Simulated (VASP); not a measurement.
# Mg3MnF8 (Cmmm) in VASP: single point with PBEsol+U

Aim: the single point of Mg3MnF8 with PBEsol+U.

All numbers are computed with VASP 6.6.1; they aren't measurements. Logs are shortened: lines on timing, memory, paths and dates and some standing lists are left out, and cuts for length are marked.

## (1) The cell of the first run

The structure is orthorhombic, space group Cmmm (No. 65). The conventional cell has a = 6.538 Å, b = 6.538 Å, c = 6.104 Å, α = 90.00°, β = 90.00°, γ = 90.00°. Mn (site symmetry mmm) has 6 F at 2.05 to 2.09 Å within 2.7 Å. Mg (site symmetry mmm) has 6 F at 1.96 to 1.97 Å within 2.6 Å. Mg (site symmetry mm2) has 6 F at 1.94 to 1.98 Å within 2.6 Å. F (site symmetry m2m) has 2 Mg at 1.98 Å and 1 Mn at 2.05 Å and 1 F at 2.44 Å within 2.6 Å. F (site symmetry m2m) has 3 Mg at 1.97 to 1.98 Å and 9 F at 2.60 to 2.78 Å within 2.8 Å. F (site symmetry m) has 2 Mg at 1.94 to 1.96 Å and 1 Mn at 2.09 Å and 10 F at 2.65 to 2.93 Å within 3.0 Å.

## (2) Single point, PBEsol+U

The input, INCAR:

```
SYSTEM = Mg3MnF8
ALGO     = Normal         ! electronic algorithm
EDIFF    = 1E-6           ! SCF threshold, eV
ENCUT    = 600            ! plane-wave cutoff, eV
GGA      = PS             ! functional
GGA_COMPAT= .FALSE.      
ISIF     = 2              ! what is computed and relaxed
ISMEAR   = 0              ! smearing method
LASPH    = .TRUE.         ! aspherical terms in the spheres
LCHARG   = .FALSE.        ! write CHGCAR
LDAU     = .TRUE.         ! DFT+U
LDAUJ    = 0 0 0        
LDAUL    = 2 -1 -1        ! shell
LDAUPRINT= 1            
LDAUTYPE = 2            
LDAUU    = 3.5 0 0        ! U, eV
LMAXMIX  = 4              ! l up to which the mixer works
LREAL    = .FALSE.        ! projectors in reciprocal space
LWAVE    = .FALSE.        ! write WAVECAR
NBANDS   = 50             ! bands
NELM     = 200            ! most SCF steps
PREC     = Accurate       ! precision mode
SIGMA    = 0.05           ! smearing width, eV
```

The input, KPOINTS:

```
k-points
0
G
  4 4 3
  0 0 0
```

The input, POSCAR:

```
Mg3MnF8
1.0
    4.6230000000      0.0000000000      0.0000000000
    0.0000000000      4.6230000000      0.0000000000
    0.0000000000      0.0000000000      6.1040000000
Mn Mg F
1 3 8
Direct
    0.0000000000      1.0000000000      0.0000000000
    0.0000000000      1.0000000000      0.5000000000
    0.5000000000      0.5000000000      0.2552391189
    0.5000000000      0.5000000000      0.7447608811
    0.3133754859      0.3133754859      0.0000000000
    0.3010885540      0.3010885540      0.5000000000
    0.2028913980      0.7971086020      0.2641117791
    0.2028913980      0.7971086020      0.7358882209
    0.6866245141      0.6866245141      0.0000000000
    0.6989114460      0.6989114460      0.5000000000
    0.7971086020      0.2028913980      0.2641117791
    0.7971086020      0.2028913980      0.7358882209
```

Potentials or basis: VASP PAW PBE potentials, release 64 (Mn_pv, Mg, F).

Started as:

```
$ cat potpaw_PBE.64/Mn_pv/POTCAR potpaw_PBE.64/Mg/POTCAR potpaw_PBE.64/F/POTCAR > POTCAR
$ mpirun -np 1 vasp_std > vasp.out
```

OUTCAR:

```text
SYSTEM = Mg3MnF8
   EDIFF = 1E-6
   ENCUT = 600
   GGA = PS
   ISIF = 2
   ISMEAR = 0
   LASPH = .TRUE.
   LREAL = .FALSE.
   NELM = 200
   PREC = Accurate

 ion  position               nearest neighbor table
   1  0.000  0.000  0.000-   5 2.05   9 2.05   8 2.09   7 2.09  11 2.09  12 2.09   2 3.05   2 3.05

   2  0.000  0.000  0.500-   7 1.96   8 1.96  11 1.96  12 1.96   6 1.97  10 1.97   1 3.05   1 3.05
                             4 3.59   3 3.59   3 3.59   4 3.59   3 3.59   4 3.59   3 3.59   4 3.59
   3  0.500  0.500  0.255-   7 1.94  11 1.94   9 1.98   5 1.98  10 1.98   6 1.98   4 2.99   4 3.12
                             2 3.59   2 3.59   2 3.59   2 3.59
   4  0.500  0.500  0.745-   8 1.94  12 1.94   9 1.98   5 1.98  10 1.98   6 1.98   3 2.99   3 3.12
                             2 3.59   2 3.59   2 3.59   2 3.59
   5  0.313  0.313  0.000-   3 1.98   4 1.98   1 2.05
   6  0.301  0.301  0.500-   2 1.97   3 1.98   4 1.98
   7  0.203  0.797  0.264-   3 1.94   2 1.96   1 2.09
   8  0.203  0.797  0.736-   4 1.94   2 1.96   1 2.09
   9  0.687  0.687  0.000-   3 1.98   4 1.98   1 2.05
  10  0.699  0.699  0.500-   2 1.97   3 1.98   4 1.98
  11  0.797  0.203  0.264-   3 1.94   2 1.96   1 2.09
  12  0.797  0.203  0.736-   4 1.94   2 1.96   1 2.09

  LATTYP: Found a simple tetragonal cell.
 ALAT       =     4.6230000000
 C/A-ratio  =     1.3203547480

  Lattice vectors:

 A1 = (   4.6230000000,   0.0000000000,   0.0000000000)
 A2 = (   0.0000000000,   4.6230000000,   0.0000000000)
 A3 = (   0.0000000000,   0.0000000000,   6.1040000000)

Analysis of symmetry for initial positions (statically):
=====================================================================
 Subroutine PRICEL returns:
 Original cell was already a primitive cell.

 Routine SETGRP: Setting up the symmetry group for a
 simple tetragonal supercell.

 Subroutine GETGRP returns: Found  8 space group operations
 (whereof  8 operations were pure point group operations)
 out of a pool of 16 trial point group operations.

The static configuration has the point symmetry D_2h.

Analysis of symmetry for dynamics (positions and initial velocities):
=====================================================================
 Subroutine PRICEL returns:
 Original cell was already a primitive cell.

 Routine SETGRP: Setting up the symmetry group for a
 simple tetragonal supercell.

 Subroutine GETGRP returns: Found  8 space group operations
 (whereof  8 operations were pure point group operations)
 out of a pool of 16 trial point group operations.

The dynamic configuration has the point symmetry D_2h.

 Subroutine INISYM returns: Found  8 space group operations
 (whereof  8 operations are pure point group operations),
 and found     1 'primitive' translations

----------------------------------------------------------------------------------------

                                     Primitive cell

  volume of cell :     130.4555

  direct lattice vectors                    reciprocal lattice vectors
     4.623000000  0.000000000  0.000000000     0.216309756  0.000000000  0.000000000
     0.000000000  4.623000000  0.000000000     0.000000000  0.216309756  0.000000000
     0.000000000  0.000000000  6.104000000     0.000000000  0.000000000  0.163826999

  length of vectors
     4.623000000  4.623000000  6.104000000     0.216309756  0.216309756  0.163826999

  position of ions in fractional coordinates (direct lattice)
     0.000000000  0.000000000  0.000000000
     0.000000000  0.000000000  0.500000000
     0.500000000  0.500000000  0.255239119
     0.500000000  0.500000000  0.744760881
     0.313375486  0.313375486  0.000000000
     0.301088554  0.301088554  0.500000000
     0.202891398  0.797108602  0.264111779
     0.202891398  0.797108602  0.735888221
     0.686624514  0.686624514  0.000000000
     0.698911446  0.698911446  0.500000000
     0.797108602  0.202891398  0.264111779
[... 82 lines left out ...]
   NFREE  =      0    steps in history (QN), initial steepest desc. (CG)
   ISIF   =      2    stress and relaxation
   ISYM   =      2    0-nonsym 1-usesym 2-fastsym
   POTIM  = 0.5000    time-step for ionic-motion
   TEBEG  =    0.0;   TEEND  =   0.0 temperature during run
   PSTRESS=    0.0 pullay stress
   NELECT =      75.0000    total number of electrons
   NUPDOWN=      -1.0000    fix difference up-down
   EMIN   =  10.00;   EMAX   =-10.00  energy-range for DOS
   EFERMI =   0.00;   METHOD = LEGACY
   ISMEAR =     0;   SIGMA  =   0.05  broadening in eV -4-tet -1-fermi 0-gaus
   EFERMI_NEDOS =   21; number of points for ismear=-14 and -15
   IALGO  =     38    algorithm
   IMIX   =      4    mixing-type and parameters
     AMIX     =   0.40;   BMIX     =  1.00
     AMIX_MAG =   1.60;   BMIX_MAG =  1.00
  volume/ion in A,a.u.               =      10.87        73.36
  Fermi-wavevector in a.u.,A,eV,Ry     =   1.361260  2.572409 25.211995  1.853029
  Thomas-Fermi vector in A             =   2.487852
   LORBIT       =      0    0 simple, 1 ext, 2 COOP (PROOUT), +10 PAW based schemes
 LDA+U is selected, type is set to LDAUTYPE =  2
   angular momentum for each species LDAUL =     2   -1   -1
   U (eV)           for each species LDAUU =   3.5  0.0  0.0
   J (eV)           for each species LDAUJ =   0.0  0.0  0.0
   GGA     = PS    functional components
   LHFCALC =     F    Hartree Fock is set to
   AEXX    =    0.0000 exact exchange contribution
   IVDW    =     0    specifies the selected vdW correction
   LEPSILON=     F    determine dielectric tensor
   LRPA    =     F    only Hartree local field effects (RPA)
 non-spin polarized calculation
 Gauss-broadening in eV      SIGMA  =   0.05
  energy-cutoff  :      600.00
  volume of cell :      130.46
 maximum number of plane-waves:      4372
 NGX is ok and might be reduce to    40
   NGX = 19   NGY = 19   NGZ = 25

atom =   1  type =  1  l = 2

 onsite density matrix

spin component  1

  0.4637  0.0000  0.4083  0.0000 -0.0000
  0.0000  0.5141  0.0000  0.4210  0.0000
  0.4083  0.0000  0.5700  0.0000  0.0000
  0.0000  0.4210  0.0000  0.5141  0.0000
 -0.0000  0.0000  0.0000  0.0000  0.4830

spin component  2

  0.4637  0.0000  0.4083  0.0000 -0.0000
  0.0000  0.5141  0.0000  0.4210  0.0000
  0.4083  0.0000  0.5700  0.0000  0.0000
  0.0000  0.4210  0.0000  0.5141  0.0000
 -0.0000  0.0000  0.0000  0.0000  0.4830

 occupancies and eigenvectors

  o =  0.0931  v =  0.0000  0.7071  0.0000 -0.7071 -0.0000  0.0000  0.0000  0.0000  0.0000  0.0000      0.0000  0.0000  0.0000  0.0000  0.0000  0.0000  0.0000  0.0000  0.0000  0.0000
  o =  0.0931  v =  0.0000  0.0000  0.0000  0.0000  0.0000  0.0000  0.7071  0.0000 -0.7071 -0.0000      0.0000  0.0000  0.0000  0.0000  0.0000  0.0000  0.0000  0.0000  0.0000  0.0000
  o =  0.1051  v =  0.0000  0.0000  0.0000  0.0000  0.0000 -0.7514  0.0000  0.6599  0.0000 -0.0000      0.0000  0.0000  0.0000  0.0000  0.0000  0.0000  0.0000  0.0000  0.0000  0.0000
  o =  0.1051  v = -0.7514  0.0000  0.6599  0.0000 -0.0000  0.0000  0.0000  0.0000  0.0000  0.0000      0.0000  0.0000  0.0000  0.0000  0.0000  0.0000  0.0000  0.0000  0.0000  0.0000
  o =  0.4830  v =  0.0000  0.0000  0.0000  0.0000  1.0000  0.0000  0.0000  0.0000  0.0000  0.0000      0.0000  0.0000  0.0000  0.0000  0.0000  0.0000  0.0000  0.0000  0.0000  0.0000
  o =  0.4830  v =  0.0000  0.0000  0.0000  0.0000  0.0000  0.0000  0.0000  0.0000  0.0000  1.0000      0.0000  0.0000  0.0000  0.0000  0.0000  0.0000  0.0000  0.0000  0.0000  0.0000
  o =  0.9286  v = -0.6599  0.0000 -0.7514  0.0000  0.0000  0.0000  0.0000  0.0000  0.0000  0.0000      0.0000  0.0000  0.0000  0.0000  0.0000  0.0000  0.0000  0.0000  0.0000  0.0000
  o =  0.9286  v =  0.0000  0.0000  0.0000  0.0000  0.0000 -0.6599  0.0000 -0.7514  0.0000  0.0000      0.0000  0.0000  0.0000  0.0000  0.0000  0.0000  0.0000  0.0000  0.0000  0.0000
  o =  0.9351  v =  0.0000  0.0000  0.0000  0.0000  0.0000  0.0000 -0.7071  0.0000 -0.7071  0.0000      0.0000  0.0000  0.0000  0.0000  0.0000  0.0000  0.0000  0.0000  0.0000  0.0000
  o =  0.9351  v =  0.0000 -0.7071  0.0000 -0.7071  0.0000  0.0000  0.0000  0.0000  0.0000  0.0000      0.0000  0.0000  0.0000  0.0000  0.0000  0.0000  0.0000  0.0000  0.0000  0.0000

 number of electron      75.0000009 magnetization

 Free energy of the ion-electron system (eV)
  ---------------------------------------------------
  ext. energy  EPLUGINS =         0.00000000
  ---------------------------------------------------
  free energy    TOTEN  =       -64.03743896 eV

  energy without entropy =      -64.01157768  energy(sigma->0) =      -64.02450832

 E-fermi :   3.2584     XC(G=0): -10.2844

 val. band max:        3.2545569051   @ k =   0.5000   0.5000   0.3333
 cond. band min:       3.2674518007   @ k =  -0.2500   0.2500   0.0000
 fundamental gap:      0.0128948956
 Fermi energy:         3.2584199176

 k-point     1 :       0.0000    0.0000    0.0000
  band No.  band energies     occupation
      1     -44.6108      2.00000
      2     -44.3300      2.00000
      3     -44.1061      2.00000
      4     -21.7240      2.00000
      5     -21.1707      2.00000
      6     -21.0593      2.00000
[... 717 lines left out ...]
     48      12.0866      0.00000
     49      14.5468      0.00000
 [bands above 49 left out]

------------------------ aborting loop because EDIFF is reached ----------------------------------------

  FORCE on cell =-STRESS in cart. coord.  units (eV):
  Direction    XX          YY          ZZ          XY          YZ          ZX
  --------------------------------------------------------------------------------------
  -------------------------------------------------------------------------------------
  Total        0.0925344      0.0925344      0.2115882     -0.7190562      0.0000000      0.0000000
  in kB        1.1364535      1.1364535      2.5986019     -8.8310247      0.0000000      0.0000000
  external PRESSURE =       1.6238363 kB  Pullay stress =       0.0000000 kB

 VOLUME and BASIS-vectors are now :
 -----------------------------------------------------------------------------
  energy-cutoff  :      600.00
  volume of cell :      130.46
      direct lattice vectors                 reciprocal lattice vectors
     4.623000000  0.000000000  0.000000000     0.216309756  0.000000000  0.000000000
     0.000000000  4.623000000  0.000000000     0.000000000  0.216309756  0.000000000
     0.000000000  0.000000000  6.104000000     0.000000000  0.000000000  0.163826999

 POSITION                                       TOTAL-FORCE (eV/Angst)
 -----------------------------------------------------------------------------------
      0.00000      0.00000      0.00000        -0.000000     -0.000000      0.000000
      0.00000      0.00000      3.05200        -0.000000     -0.000000      0.000000
      2.31150      2.31150      1.55798        -0.000000     -0.000000     -0.001351
      2.31150      2.31150      4.54602        -0.000000     -0.000000      0.001351
      1.44873      1.44873      0.00000        -0.755088     -0.755088     -0.000000
      1.39193      1.39193      3.05200         0.043010      0.043010      0.000000
      0.93797      3.68503      1.61214        -0.398676      0.398676     -0.687963
      0.93797      3.68503      4.49186        -0.398676      0.398676      0.687963
      3.17427      3.17427      0.00000         0.755088      0.755088      0.000000
      3.23107      3.23107      3.05200        -0.043010     -0.043010      0.000000
      3.68503      0.93797      1.61214         0.398676     -0.398676     -0.687963
      3.68503      0.93797      4.49186         0.398676     -0.398676      0.687963
 -----------------------------------------------------------------------------------
    total drift:                                0.000000      0.000000      0.000000

  FREE ENERGIE OF THE ION-ELECTRON SYSTEM (eV)
  ---------------------------------------------------
  free  energy   TOTEN  =       -64.0374389599 eV

  energy  without entropy=      -64.0115776753  energy(sigma->0) =      -64.02450832
```

It took 3.6 min on 1 thread of Intel Xeon 8259CL, shared host; peak memory 0.32 GiB.

What came out:

```
Free energy            : -64.0374 eV
Pressure               : 0.2 GPa
Largest force          : 1.068 eV/Å
Band gap on the k mesh : zero (an odd number of electrons rules out a gap without spin polarisation)
```

Forces on the atoms (eV/Å):
```
Mn   0.000  0.000  0.000
Mg   0.000  0.000  0.000
Mg   0.000  0.000 -0.001
Mg   0.000  0.000  0.001
F   -0.755 -0.755  0.000
F    0.043  0.043  0.000
F   -0.399  0.399 -0.688
F   -0.399  0.399  0.688
F    0.755  0.755  0.000
F   -0.043 -0.043  0.000
F    0.399 -0.399 -0.688
F    0.399 -0.399  0.688
```

Levels at points of the mesh, in eV from the Fermi level:
```csv
k point,band 35,band 36,band 37,band 38,band 39,band 40,band 41,band 42
"(0.00, 0.00, 0.00)",-4.26,-1.17,-1.10,0.04,2.19,2.52,2.68,7.40
"(0.50, 0.00, 0.00)",-4.60,-1.15,-1.14,-0.02,2.37,2.51,4.98,5.21
"(0.50, 0.50, 0.00)",-4.73,-1.16,-1.15,-0.01,2.12,2.50,6.42,6.82
```

Eigenvalues of the final occupation matrices:
```csv
site,spin,trace,eigenvalues
site 1 d,1,2.54,0.09 0.11 0.48 0.93 0.94
site 1 d,2,2.54,0.09 0.11 0.48 0.93 0.94
```

Caveat: the PAW data sets were made with another functional, which shifts forces and pressure a little; an odd number of electrons without spin polarisation forces a metal; a magnetic or distorted state may lie lower; the run has no spin polarisation; U without spin polarisation on a metal has little footing.
